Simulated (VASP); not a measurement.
Here is a VASP 6.6.1 calculation.

File INCAR:

```
  PREC = Accurate
  ENCUT = 520
  EDIFF = 1E-6
  ISMEAR = 0
  SIGMA = 0.1
  LREAL = False
  LASPH = True
  NELM = 150
  ALGO = Normal
  ISIF = 2
  LWAVE = False
  LCHARG = False
  ISPIN = 2
  MAGMOM = 0.64
  LORBIT = 11
  LMAXMIX = 4
  GGA = PE
  NBANDS = 15
```

Contents of KPOINTS:

```
regular mesh
0
Gamma
  22 22 22
```

POSCAR

```
Ni
1.0
   -1.4002397442      1.4002397442      1.4002397442
    1.4002397442     -1.4002397442      1.4002397442
    1.4002397442      1.4002397442     -1.4002397442
Ni
1
Direct
    0.0000000000      0.0000000000      0.0000000000
```

Potentials or basis: VASP PAW PBE potentials, release 64 (Ni).

Run with:

```console
$ cat potpaw_PBE.64/Ni/POTCAR > POTCAR
$ mpirun -np 1 vasp_std > vasp.out
```

(1) What does it give for the net moment?

(2) Predict the pressure.

(3) Estimate the site moments.

Answers

(1) 0.54 μB per cell.

(2) -0.3 GPa.

(3) Ni +0.55 μB.

Cost: the PBE single point behind this needed 51 s on one MPI rank of AMD EPYC 9R45 (Zen 5). The host was shared with other jobs, which can slow a run.
